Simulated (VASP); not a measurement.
# InSe in VASP: single point with PBEsol+D4

Aim: the single point of InSe with PBEsol+D4.

All numbers are computed with VASP 6.6.1; they aren't measurements. Logs are shortened: lines on timing, memory, paths and dates and some standing lists are left out, and cuts for length are marked.

### 1 The cell of the first run

The cell holds a sheet with vacuum, 4 atoms: a = 3.966 Å, b = 3.966 Å, c = 34.520 Å, α = 90.00°, β = 90.00°, γ = 120.00°.

### 2 Single point, PBEsol+D4

INCAR reads:

```
  ALGO = Normal
  DIPOL = 0.5 0.5 0.280
  EDIFF = 1E-6
  ENCUT = 400
  GGA = PS
  GGA_COMPAT = F
  IDIPOL = 3
  ISIF = 2
  ISMEAR = 0
  IVDW = 13
  LASPH = T
  LCHARG = T
  LDIPOL = T
  LELF = T
  LREAL = F
  LVACPOTAV = T
  LVHAR = T
  LWAVE = F
  NBANDS = 27
  NELM = 120
  NELMDL = -8
  PREC = Accurate
  SIGMA = 0.03
```

KPOINTS reads:

```
k-points
0
Gamma
  12 12 1
```

POSCAR reads:

```
InSe
1.0
    3.9664110419      0.0000000000      0.0000000000
   -1.9832055209      3.4350127241      0.0000000000
    0.0000000000      0.0000000000     34.5200000026
Se In
2 2
Direct
    0.6666666667      0.3333333333      0.2029569436
    0.6666666667      0.3333333333      0.3578773553
    0.3333333333      0.6666666667      0.2404390377
    0.3333333333      0.6666666667      0.3203952612
```

Potentials or basis: VASP PAW PBE potentials, release 64 (Se, In_d).

On the command line:

```console
$ cat potpaw_PBE.64/Se/POTCAR potpaw_PBE.64/In_d/POTCAR > POTCAR
$ mpirun -np 1 vasp_std > vasp.out
```

OUTCAR:

```text
EDIFF = 1E-6
   ENCUT = 400
   GGA = PS
   ISIF = 2
   ISMEAR = 0
   IVDW = 13
   LASPH = T
   LREAL = F
   NELM = 120
   NELMDL = -8
   PREC = Accurate

 ion  position               nearest neighbor table
   1  0.667  0.333  0.203-   3 2.63   3 2.63   3 2.63
   2  0.667  0.333  0.358-   4 2.63   4 2.63   4 2.63
   3  0.333  0.667  0.240-   1 2.63   1 2.63   1 2.63   4 2.76
   4  0.333  0.667  0.320-   2 2.63   2 2.63   2 2.63   3 2.76

  LATTYP: Found a hexagonal cell.
 ALAT       =     3.9664110419
 C/A-ratio  =     8.7030818637

  Lattice vectors:

 A1 = (   3.9664110419,   0.0000000000,   0.0000000000)
 A2 = (  -1.9832055209,   3.4350127241,   0.0000000000)
 A3 = (   0.0000000000,   0.0000000000,  34.5200000026)

Analysis of symmetry for initial positions (statically):
=====================================================================
 Subroutine PRICEL returns:
 Original cell was already a primitive cell.

 Routine SETGRP: Setting up the symmetry group for a
 hexagonal supercell.

 Subroutine GETGRP returns: Found 12 space group operations
 (whereof  6 operations were pure point group operations)
 out of a pool of 24 trial point group operations.

The static configuration has the point symmetry C_3v.
 The point group associated with its full space group is D_3h.

Analysis of symmetry for dynamics (positions and initial velocities):
=====================================================================
 Subroutine PRICEL returns:
 Original cell was already a primitive cell.

 Routine SETGRP: Setting up the symmetry group for a
 hexagonal supercell.

 Subroutine GETGRP returns: Found 12 space group operations
 (whereof  6 operations were pure point group operations)
 out of a pool of 24 trial point group operations.

The dynamic configuration has the point symmetry C_3v.
 The point group associated with its full space group is D_3h.

 Subroutine INISYM returns: Found 12 space group operations
 (whereof  6 operations are pure point group operations),
 and found     1 'primitive' translations

----------------------------------------------------------------------------------------

                                     Primitive cell

  volume of cell :     470.3237

  direct lattice vectors                    reciprocal lattice vectors
     3.966411042  0.000000000  0.000000000     0.252117088  0.145559868  0.000000000
    -1.983205521  3.435012724  0.000000000     0.000000000  0.291119737  0.000000000
     0.000000000  0.000000000 34.520000003     0.000000000  0.000000000  0.028968714

  length of vectors
[... 87 lines left out ...]
   ISYM   =      2    0-nonsym 1-usesym 2-fastsym
   POTIM  = 0.5000    time-step for ionic-motion
   TEBEG  =    0.0;   TEEND  =   0.0 temperature during run
   PSTRESS=    0.0 pullay stress
   NELECT =      38.0000    total number of electrons
   NUPDOWN=      -1.0000    fix difference up-down
   EMIN   =  10.00;   EMAX   =-10.00  energy-range for DOS
   EFERMI =   0.00;   METHOD = LEGACY
   ISMEAR =     0;   SIGMA  =   0.03  broadening in eV -4-tet -1-fermi 0-gaus
   EFERMI_NEDOS =   21; number of points for ismear=-14 and -15
   IALGO  =     38    algorithm
   IMIX   =      4    mixing-type and parameters
     AMIX     =   0.40;   BMIX     =  1.00
     AMIX_MAG =   1.60;   BMIX_MAG =  1.00
  volume/ion in A,a.u.               =     117.58       793.48
  Fermi-wavevector in a.u.,A,eV,Ry     =   0.707735  1.337424  6.814998  0.500888
  Thomas-Fermi vector in A             =   1.793862
   LORBIT       =      0    0 simple, 1 ext, 2 COOP (PROOUT), +10 PAW based schemes
   GGA     = PS    functional components
   LHFCALC =     F    Hartree Fock is set to
   AEXX    =    0.0000 exact exchange contribution
   IVDW    =    13    specifies the selected vdW correction
   LEPSILON=     F    determine dielectric tensor
   LRPA    =     F    only Hartree local field effects (RPA)
 non-spin polarized calculation
 Gauss-broadening in eV      SIGMA  =   0.03
  energy-cutoff  :      400.00
  volume of cell :      470.32
 maximum number of plane-waves:      8657
 NGX is ok and might be reduce to    28

 dipolmoment           0.000000      0.000000     -0.000005 electrons x Angstroem

 number of electron      38.0000006 magnetization

 dipolmoment           0.000000      0.000000      0.000005 electrons x Angstroem

 Free energy of the ion-electron system (eV)
  ---------------------------------------------------
  ext. energy  EPLUGINS =         0.00000000
  ---------------------------------------------------
  free energy    TOTEN  =       -15.55359015 eV

  energy without entropy =      -15.55359015  energy(sigma->0) =      -15.55359015

 E-fermi :  -3.5678     XC(G=0):  -2.5266

 val. band max:       -3.7546945819   @ k =   0.1667   0.0000   0.0000
 cond. band min:      -1.9921252857   @ k =   0.0000   0.0000   0.0000
 fundamental gap:      1.7625692963
 Fermi energy:        -3.5677726896

 k-point     1 :       0.0000    0.0000    0.0000
  band No.  band energies     occupation
      1     -17.7020      2.00000
      2     -17.4969      2.00000
      3     -17.4969      2.00000
      4     -17.4036      2.00000
      5     -17.4036      2.00000
      6     -17.3943      2.00000
[... 559 lines left out ...]
     26       4.0506      0.00000
     27       4.3856      0.00000

------------------------ aborting loop because EDIFF is reached ----------------------------------------

  DFT-D4 for vdW energy calculation

  Edisp (eV):   -0.54367

  FORCE on cell =-STRESS in cart. coord.  units (eV):
  Direction    XX          YY          ZZ          XY          YZ          ZX
  --------------------------------------------------------------------------------------
  -------------------------------------------------------------------------------------
  Total       0.02466     0.02466     0.00875     0.00000    -0.00000     0.00000
  in kB       0.08401     0.08401     0.02981     0.00000    -0.00000     0.00000
  external pressure =        0.07 kB  Pullay stress =        0.00 kB

 VOLUME and BASIS-vectors are now :
 -----------------------------------------------------------------------------
  energy-cutoff  :      400.00
  volume of cell :      470.32
      direct lattice vectors                 reciprocal lattice vectors
     3.966411042  0.000000000  0.000000000     0.252117088  0.145559868  0.000000000
    -1.983205521  3.435012724  0.000000000     0.000000000  0.291119737  0.000000000
     0.000000000  0.000000000 34.520000003     0.000000000  0.000000000  0.028968714

 POSITION                                       TOTAL-FORCE (eV/Angst)
 -----------------------------------------------------------------------------------
      1.98321      1.14500      7.00607         0.000000     -0.000000     -0.019594
      1.98321      1.14500     12.35393         0.000000     -0.000000      0.019594
     -0.00000      2.29001      8.29996         0.000000      0.000000      0.019238
     -0.00000      2.29001     11.06004        -0.000000      0.000000     -0.019238
 -----------------------------------------------------------------------------------
    total drift:                                0.000001     -0.000000     -0.000006

  FREE ENERGIE OF THE ION-ELECTRON SYSTEM (eV)
  ---------------------------------------------------
  free  energy   TOTEN  =       -16.0972604552 eV

  energy  without entropy=      -16.0972604552  energy(sigma->0) =      -16.09726046

 vacuum level on the upper side and lower side of the slab         2.282         2.282
```

stdout:

```text
POSCAR found type information on POSCAR SeIn
 POSCAR found :  2 types and       4 ions
 scaLAPACK will be used
 -----------------------------------------------------------------------------
[... 23 lines left out ...]
|     Did not find any points to average over, which means that no vacuum     |
|     field-free region was found. Please increase the size of  your cell     |
|     in the dimension of the dipole correction to obtain accurate            |
|     workfunction values.                                                    |
|                                                                             |
 -----------------------------------------------------------------------------
```

Run time: 6.4 min. Hardware: 1 thread of Intel Xeon (Emerald Rapids), shared host; peak memory 0.52 GiB.

Results:

* Free energy: -16.0973 eV
* Largest force: 0.020 eV/Å
* Band gap on the k mesh: 1.76 eV (least direct gap 1.84 eV)
* Dispersion energy per atom: -0.136 eV

Forces in eV/Å, atoms in the order of the input:
```
Se   0.000  0.000 -0.020
Se   0.000  0.000  0.020
In   0.000  0.000  0.019
In   0.000  0.000 -0.019
```

Levels at points of the mesh, in eV from the valence-band top:
| k point | band 15 | band 16 | band 17 | band 18 | band 19 | band 20 | band 21 | band 22 | band 23 | band 24 |
| --- | --- | --- | --- | --- | --- | --- | --- | --- | --- | --- |
| (0.00, 0.00, 0.00) | -0.37 | -0.37 | -0.29 | -0.29 | -0.08 | 1.76 | 2.93 | 5.21 | 5.21 | 5.69 |
| (0.50, 0.00, 0.00) | -2.57 | -1.57 | -1.49 | -1.30 | -0.96 | 2.32 | 2.43 | 4.19 | 4.55 | 5.39 |

Caveat: the PAW data sets were made with another functional, which shifts forces and pressure a little; spin-orbit coupling is left out, which moves the levels of the heavy elements.
